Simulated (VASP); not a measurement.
# Al3BiO3 (P-6) in VASP: single point with PBE

Aim: the single point of Al3BiO3 with PBE.

Program: VASP 6.6.1. These are calculated values, not measurements. Logs are shortened: lines on timing, memory, paths and dates and some standing lists are left out, and cuts for length are marked.

### 1 The cell of the first run

The structure is hexagonal, space group P-6 (No. 174). The conventional cell has a = 4.573 Å, b = 4.573 Å, c = 8.131 Å, α = 90.00°, β = 90.00°, γ = 120.00°. Within 3.8 Å of Al (site symmetry -6) lie 6 Al at 2.92 Å. Al (site symmetry 3) has 4 Al at 2.51 to 2.92 Å and 1 Bi at 2.81 Å within 3.3 Å. Within 3.0 Å of Bi (site symmetry -6) lie 6 O at 2.28 to 2.29 Å and 2 Al at 2.81 Å. O (site symmetry m) has 4 O at 2.28 to 2.29 Å and 2 Bi at 2.28 to 2.29 Å within 3.0 Å.

The cell was generated, and may not be a known phase.

### 2 Single point, PBE

The input, INCAR:

```
SYSTEM = Al3BiO3
  PREC = Accurate
  ENCUT = 600
  EDIFF = 1E-6
  ISMEAR = 0
  SIGMA = 0.15
  LREAL = .FALSE.
  LASPH = .TRUE.
  NELM = 120
  ALGO = Normal
  ISIF = 2
  LWAVE = .FALSE.
  LCHARG = .TRUE.
  GGA = PE
  LELF = .TRUE.
  LVHAR = .TRUE.
  NBANDS = 30
  GGA_COMPAT = .FALSE.
```

The input, KPOINTS:

```
regular mesh
0
G
  3 3 2
  0 0 0
```

The input, POSCAR:

```
Al3BiO3
1.0
    4.5727078384      0.0000000031      0.0000000000
   -2.2863539219      3.9600811506      0.0000000000
    0.0000000000      0.0000000000      8.1312870168
Al Bi O
3 1 3
Direct
    0.3333333333      0.6666666667      0.0000000000
    0.0000000000      0.0000000000      0.8457855935
    0.0000000000      0.0000000000      0.1542144065
    0.0000000000      0.0000000000      0.5000000000
    0.0008557653      0.5016069343      0.5000000000
    0.4983930657      0.4992488311      0.5000000000
    0.5007511689      0.9991442347      0.5000000000
```

Potentials or basis: VASP PAW PBE potentials, release 64 (Al, Bi_d, O).

Run with:

```bash
$ cat potpaw_PBE.64/Al/POTCAR potpaw_PBE.64/Bi_d/POTCAR potpaw_PBE.64/O/POTCAR > POTCAR
$ mpirun -np 1 vasp_std > vasp.out
```

OUTCAR:

```text
SYSTEM = Al3BiO3
   PREC = Accurate
   ENCUT = 600
   EDIFF = 1E-6
   ISMEAR = 0
   LREAL = .FALSE.
   LASPH = .TRUE.
   NELM = 120
   ISIF = 2
   GGA = PE

 ion  position               nearest neighbor table
   1  0.333  0.667  0.000-   2 2.92   3 2.92   2 2.92   3 2.92   2 2.92   3 2.92
   2  0.000  0.000  0.846-   3 2.51   4 2.81   1 2.92   1 2.92   1 2.92
   3  0.000  0.000  0.154-   2 2.51   4 2.81   1 2.92   1 2.92   1 2.92
   4  0.000  0.000  0.500-   5 2.28   6 2.28   7 2.28   7 2.29   6 2.29   5 2.29   2 2.81   3 2.81

   5  0.001  0.502  0.500-   4 2.28   4 2.29
   6  0.498  0.499  0.500-   4 2.28   4 2.29
   7  0.501  0.999  0.500-   4 2.28   4 2.29

  LATTYP: Found a hexagonal cell.
 ALAT       =     4.5727078384
 C/A-ratio  =     1.7782214181

  Lattice vectors:

 A1 = (   4.5727078384,   0.0000000031,   0.0000000000)
 A2 = (  -2.2863539219,   3.9600811506,   0.0000000000)
 A3 = (   0.0000000000,   0.0000000000,   8.1312870168)

Analysis of symmetry for initial positions (statically):
=====================================================================
 Subroutine PRICEL returns:
 Original cell was already a primitive cell.

 Routine SETGRP: Setting up the symmetry group for a
 hexagonal supercell.

 Subroutine GETGRP returns: Found  6 space group operations
 (whereof  6 operations were pure point group operations)
 out of a pool of 24 trial point group operations.

The static configuration has the point symmetry C_3h.

Analysis of symmetry for dynamics (positions and initial velocities):
=====================================================================
 Subroutine PRICEL returns:
 Original cell was already a primitive cell.

 Routine SETGRP: Setting up the symmetry group for a
 hexagonal supercell.

 Subroutine GETGRP returns: Found  6 space group operations
 (whereof  6 operations were pure point group operations)
 out of a pool of 24 trial point group operations.

The dynamic configuration has the point symmetry C_3h.

 Subroutine INISYM returns: Found  6 space group operations
 (whereof  6 operations are pure point group operations),
 and found     1 'primitive' translations

----------------------------------------------------------------------------------------

                                     Primitive cell

  volume of cell :     147.2437

  direct lattice vectors                    reciprocal lattice vectors
     4.572707838  0.000000003  0.000000000     0.218688802  0.126260039  0.000000000
    -2.286353922  3.960081151  0.000000000    -0.000000000  0.252520078  0.000000000
     0.000000000  0.000000000  8.131287017     0.000000000  0.000000000  0.122981761

  length of vectors
     4.572707838  4.572707838  8.131287017     0.252520078  0.252520078  0.122981761

  position of ions in fractional coordinates (direct lattice)
     0.333333333  0.666666667  0.000000000
     0.000000000  0.000000000  0.845785593
     0.000000000  0.000000000  0.154214407
     0.000000000  0.000000000  0.500000000
     0.000855765  0.501606934  0.500000000
     0.498393066  0.499248831  0.500000000
     0.500751169  0.999144235  0.500000000

  ion indices of the primitive-cell ions
   primitive index   ion index
                 1           1
                 2           2
                 3           3
                 4           4
                 5           5
                 6           6
                 7           7

----------------------------------------------------------------------------------------

 KPOINTS: regular mesh

Automatic generation of k-mesh.
 Grid dimensions read from file:
 generate k-points for:    3    3    2

 Generating k-lattice:

  Cartesian coordinates                     Fractional coordinates (reciprocal lattice)
     0.072896267  0.042086680  0.000000000     0.333333333  0.000000000  0.000000000
    -0.000000000  0.084173359  0.000000000     0.000000000  0.333333333  0.000000000
     0.000000000  0.000000000  0.061490881     0.000000000  0.000000000  0.500000000

  Length of vectors
     0.084173359  0.084173359  0.061490881

  Shift w.r.t. Gamma in fractional coordinates (k-lattice)
     0.000000000  0.000000000  0.000000000

 Subroutine IBZKPT returns following result:
 ===========================================

 Found      6 irreducible k-points:

 Following reciprocal coordinates:
            Coordinates               Weight
  0.000000  0.000000  0.000000      1.000000
  0.333333  0.000000  0.000000      6.000000
  0.333333  0.333333  0.000000      2.000000
  0.000000  0.000000  0.500000      1.000000
  0.333333  0.000000  0.500000      6.000000
  0.333333  0.333333  0.500000      2.000000
   k-points           NKPTS =      6   k-points in BZ     NKDIM =      6   number of bands    NBANDS=     30
   number of dos      NEDOS =    301   number of ions     NIONS =      7
   total plane-waves  NPLWV = 112000
   dimension x,y,z NGX =    40 NGY =   40 NGZ =   70
   dimension x,y,z NGXF=    80 NGYF=   80 NGZF=  140
   ions per type =               3   1   3
   NGX,Y,Z   is equivalent  to a cutoff of  14.54, 14.54, 14.31 a.u.
   NGXF,Y,Z  is equivalent  to a cutoff of  29.08, 29.08, 28.62 a.u.
 SYSTEM =  Al3BiO3
   PREC   = accura    normal or accurate (medium, high low for compatibility)
   ISTART =      0    job   : 0-new  1-cont  2-samecut
   ICHARG =      2    charge: 1-file 2-atom 10-const
   ISPIN  =      1    spin polarized calculation?
   LNONCOLLINEAR =      F non collinear calculations
   LSORBIT =      F    spin-orbit coupling
   LASPH  =      T    aspherical Exc in radial PAW
   ENCUT  =  600.0 eV  44.10 Ry    6.64 a.u.   9.13  9.13 16.24*2*pi/ulx,y,z
   NELM   =    120;   NELMIN=  2; NELMDL= -5     # of ELM steps
   EDIFF  = 0.1E-05   stopping-criterion for ELM
   LREAL  =      F    real-space projection
   EDIFFG = 0.1E-04   stopping-criterion for IOM
   NSW    =      0    number of steps for IOM
   IBRION =     -1    ionic relax: 0-MD 1-quasi-New 2-CG
   NFREE  =      0    steps in history (QN), initial steepest desc. (CG)
   ISIF   =      2    stress and relaxation
   ISYM   =      2    0-nonsym 1-usesym 2-fastsym
   POTIM  = 0.5000    time-step for ionic-motion
   TEBEG  =    0.0;   TEEND  =   0.0 temperature during run
   PSTRESS=    0.0 pullay stress
   NELECT =      42.0000    total number of electrons
   NUPDOWN=      -1.0000    fix difference up-down
   EMIN   =  10.00;   EMAX   =-10.00  energy-range for DOS
   EFERMI =   0.00;   METHOD = LEGACY
   ISMEAR =     0;   SIGMA  =   0.15  broadening in eV -4-tet -1-fermi 0-gaus
   EFERMI_NEDOS =   21; number of points for ismear=-14 and -15
   IALGO  =     38    algorithm
   IMIX   =      4    mixing-type and parameters
     AMIX     =   0.40;   BMIX     =  1.00
     AMIX_MAG =   1.60;   BMIX_MAG =  1.00
  volume/ion in A,a.u.               =      21.03       141.95
  Fermi-wavevector in a.u.,A,eV,Ry     =   1.077653  2.036469 15.800938  1.161336
  Thomas-Fermi vector in A             =   2.213571
   LORBIT       =      0    0 simple, 1 ext, 2 COOP (PROOUT), +10 PAW based schemes
   GGA     = PE    functional components
   LHFCALC =     F    Hartree Fock is set to
   AEXX    =    0.0000 exact exchange contribution
   IVDW    =     0    specifies the selected vdW correction
   LEPSILON=     F    determine dielectric tensor
   LRPA    =     F    only Hartree local field effects (RPA)
 non-spin polarized calculation
 Gauss-broadening in eV      SIGMA  =   0.15
  energy-cutoff  :      600.00
  volume of cell :      147.24
 maximum number of plane-waves:      4932
 NGX is ok and might be reduce to    40

 number of electron      42.0000000 magnetization

 Free energy of the ion-electron system (eV)
  ---------------------------------------------------
  ext. energy  EPLUGINS =         0.00000000
  ---------------------------------------------------
  free energy    TOTEN  =       -25.98412203 eV

  energy without entropy =      -25.91151804  energy(sigma->0) =      -25.94782004

 E-fermi :   3.1538     XC(G=0):  -8.7009

 val. band max:        3.1513594913   @ k =   0.3333   0.0000   0.5000
 cond. band min:       3.2681345290   @ k =   0.0000   0.0000   0.5000
 fundamental gap:      0.1167750377
 Fermi energy:         3.1538160404

 k-point     1 :       0.0000    0.0000    0.0000
  band No.  band energies     occupation
      1     -19.2118      2.00000
      2     -19.0267      2.00000
      3     -19.0267      2.00000
      4     -18.9570      2.00000
      5     -18.9570      2.00000
      6     -15.4729      2.00000
[... 22 lines left out ...]
     29       6.8418      0.00000
     30       9.6220      0.00000

 k-point     2 :       0.3333    0.0000    0.0000
  band No.  band energies     occupation
      1     -19.1531      2.00000
      2     -19.0007      2.00000
      3     -18.9622      2.00000
      4     -18.9585      2.00000
      5     -18.9340      2.00000
      6     -14.9617      2.00000
[... 22 lines left out ...]
     29       8.6413      0.00000
     30       8.7865      0.00000

 k-point     3 :       0.3333    0.3333    0.0000
  band No.  band energies     occupation
      1     -19.1058      2.00000
      2     -18.9621      2.00000
      3     -18.9621      2.00000
      4     -18.9492      2.00000
      5     -18.9480      2.00000
      6     -14.1178      2.00000
[... 22 lines left out ...]
     29       8.2235      0.00000
     30       8.5469      0.00000

 k-point     4 :       0.0000    0.0000    0.5000
  band No.  band energies     occupation
      1     -19.2118      2.00000
      2     -19.0267      2.00000
      3     -19.0267      2.00000
      4     -18.9569      2.00000
      5     -18.9569      2.00000
      6     -15.4728      2.00000
[... 22 lines left out ...]
     29       7.4717      0.00000
     30       8.5735      0.00000

 k-point     5 :       0.3333    0.0000    0.5000
  band No.  band energies     occupation
      1     -19.1531      2.00000
      2     -19.0007      2.00000
      3     -18.9623      2.00000
      4     -18.9585      2.00000
      5     -18.9340      2.00000
      6     -14.9616      2.00000
[... 22 lines left out ...]
     29       8.8053      0.00000
     30       8.8914      0.00000

 k-point     6 :       0.3333    0.3333    0.5000
  band No.  band energies     occupation
      1     -19.1058      2.00000
      2     -18.9621      2.00000
      3     -18.9621      2.00000
      4     -18.9492      2.00000
      5     -18.9480      2.00000
      6     -14.1178      2.00000
[... 22 lines left out ...]
     29       8.5822      0.00000
     30       9.0861      0.00000

------------------------ aborting loop because EDIFF is reached ----------------------------------------

  FORCE on cell =-STRESS in cart. coord.  units (eV):
  Direction    XX          YY          ZZ          XY          YZ          ZX
  --------------------------------------------------------------------------------------
  -------------------------------------------------------------------------------------
  Total       -0.1894194     -0.1894194      0.0073317     -0.0000001      0.0000000      0.0000000
  in kB       -2.0610958     -2.0610958      0.0797769     -0.0000006      0.0000000      0.0000000
  external PRESSURE =      -1.3474715 kB  Pullay stress =       0.0000000 kB

 VOLUME and BASIS-vectors are now :
 -----------------------------------------------------------------------------
  energy-cutoff  :      600.00
  volume of cell :      147.24
      direct lattice vectors                 reciprocal lattice vectors
     4.572707838  0.000000003  0.000000000     0.218688802  0.126260039  0.000000000
    -2.286353922  3.960081151  0.000000000    -0.000000000  0.252520078  0.000000000
     0.000000000  0.000000000  8.131287017     0.000000000  0.000000000  0.122981761

 POSITION                                       TOTAL-FORCE (eV/Angst)
 -----------------------------------------------------------------------------------
     -0.00000      2.64005      0.00000        -0.000000      0.000000      0.000000
      0.00000      0.00000      6.87733        -0.000000      0.000000      0.032405
      0.00000      0.00000      1.25396        -0.000000      0.000000     -0.032405
      0.00000      0.00000      4.06564        -0.000000      0.000000      0.000000
     -1.14294      1.98640      4.06564         0.001298     -0.021741     -0.000000
      1.13755      1.97707      4.06564         0.018179      0.011995      0.000000
      0.00539      3.95669      4.06564        -0.019477      0.009746      0.000000
 -----------------------------------------------------------------------------------
    total drift:                                0.000001     -0.000000     -0.000000

  FREE ENERGIE OF THE ION-ELECTRON SYSTEM (eV)
  ---------------------------------------------------
  free  energy   TOTEN  =       -25.9841220313 eV

  energy  without entropy=      -25.9115180448  energy(sigma->0) =      -25.94782004
```

Wall time 63 s (1 thread of Intel Xeon 8481C, shared host); peak memory 0.33 GiB.

Results:

```yaml
Free_energy: -25.9841 eV
Pressure: -0.1 GPa
Largest_force: 0.032 eV/Å
Band_gap_on_the_k_mesh: zero (bands 21 and 22 overlap by 0.84 eV)
```

Forces in eV/Å, atoms in the order of the input:
```
Al   0.000  0.000  0.000
Al   0.000  0.000  0.032
Al   0.000  0.000 -0.032
Bi   0.000  0.000  0.000
O    0.001 -0.022  0.000
O    0.018  0.012  0.000
O   -0.019  0.010  0.000
```

Levels at points of the mesh, in eV from the Fermi level:
```tsv
k point	band 19	band 20	band 21	band 22	band 23	band 24
(0.00, 0.00, 0.00)	0.12	0.12	0.68	1.01	1.07	1.21
(0.00, 0.00, 0.50)	-0.50	0.11	0.11	0.83	1.21	1.21
```

Caveat: the k points lie up to 0.53 Å⁻¹ apart, too coarse for converged energies and pressures of a metal; spin-orbit coupling is left out, which moves the levels of the heavy elements.

The gap in the log of VASP goes by the Fermi energy; the results here count the filled bands.